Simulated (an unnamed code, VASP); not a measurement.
# Two plane-wave programs on C

File INCAR:

```
SYSTEM = C
PREC = Accurate ; ENCUT = 600
EDIFF = 1E-6 ; ISMEAR = -1
SIGMA = 0.02 ; LREAL = .FALSE.
LASPH = .TRUE. ; NELM = 80
ALGO = Normal ; ISIF = 3
LWAVE = .FALSE. ; LCHARG = .FALSE.
GGA = CA ; IBRION = 2
NSW = 60 ; EDIFFG = -0.005
```

KPOINTS

```
Automatic mesh
0
G
  14 14 14
  0 0 0
```

The input POSCAR:

```
C
1.0
    0.0000000000      2.0103628793      2.0103628793
    2.0103628793      0.0000000000      2.0103628793
    2.0103628793      2.0103628793      0.0000000000
C
2
Direct
   -0.1250000000     -0.1250000000     -0.1250000000
    0.1250000000      0.1250000000      0.1250000000
```

Input for the unnamed code:

```yaml
crystal:
  lattice:
    - [0.0, 2.0103628793, 2.0103628793]
    - [2.0103628793, 0.0, 2.0103628793]
    - [2.0103628793, 2.0103628793, 0.0]
  atoms:
    - { symbol: C, position: [-0.125, -0.125, -0.125] }
    - { symbol: C, position: [0.125, 0.125, 0.125] }
kpoints:
  mp_grid: { grid: [14, 14, 14] }
scf:
  occupations: { method: fermi_dirac, width: 0.02 }
hamiltonian:
  xc: lda
  pseudopotentials: { kind: paw }
output:
  forces: true
  stress: true
  write_density: true
  write_potential: true
  elf: true
  volumetric_format: npy
relax:
  f_tol: 0.005
  max_steps: 40
  cell: {}
```

Alike in both runs: task relaxation of cell and atoms; functional LDA; k mesh 14 × 14 × 14; occupations fermi-dirac, width 0.02 eV; no spin polarisation.

|  | VASP | unnamed code |
| --- | --- | --- |
| version | VASP 6.6.1 | unnamed code |
| potentials or method | VASP PAW LDA potentials, release 64 (C) | PAW with the unnamed code's default frozen-core files, scalar-relativistic |
| plane-wave cutoff (eV) | 600 | 420 |
| valence electrons in the cell | 8 | 8 |

The unnamed code gave:

| Property | Result |
| --- | --- |
| gap on the k mesh at the Fermi level, each at its own relaxed structure (eV) | 4.17 |
| relaxed volume (Å³/atom) | 5.51 |
| relaxed length of the cell vector where the two differ most in proportion (Å) | 2.497 |

Which values does VASP return?

gap on the k mesh at the Fermi level, each at its own relaxed structure (eV): 4.17; relaxed volume (Å³/atom): 5.52; relaxed length of the cell vector where the two differ most in proportion (Å): 2.499.

LDA's correlation is that of Perdew and Zunger in VASP and of Perdew and Wang (1992) in the unnamed code.

Noted on VASP's run: the volume moved by over 15 %.

Run times:

|  | unnamed code | VASP |
| --- | --- | --- |
| wall time | 5.2 s | not given |
| run on | 1 thread | 1 core |
| processor | Intel Xeon Platinum 8488C (Sapphire Rapids) | Intel Xeon Platinum 8488C (Sapphire Rapids) |
| launch command | `dft run input.yaml --threads 1 --pin off --max-ram 3584MiB --backend cpu --events-out ev --progress --plain --runs-dir out` | `mpirun -np 1 vasp_std > vasp.out` |

Each run was timed once on a host shared with other jobs, which can slow it. The unnamed code's time covers its whole relaxation, of 9 steps. The unnamed code was a development build. These times show the scale of the cost.
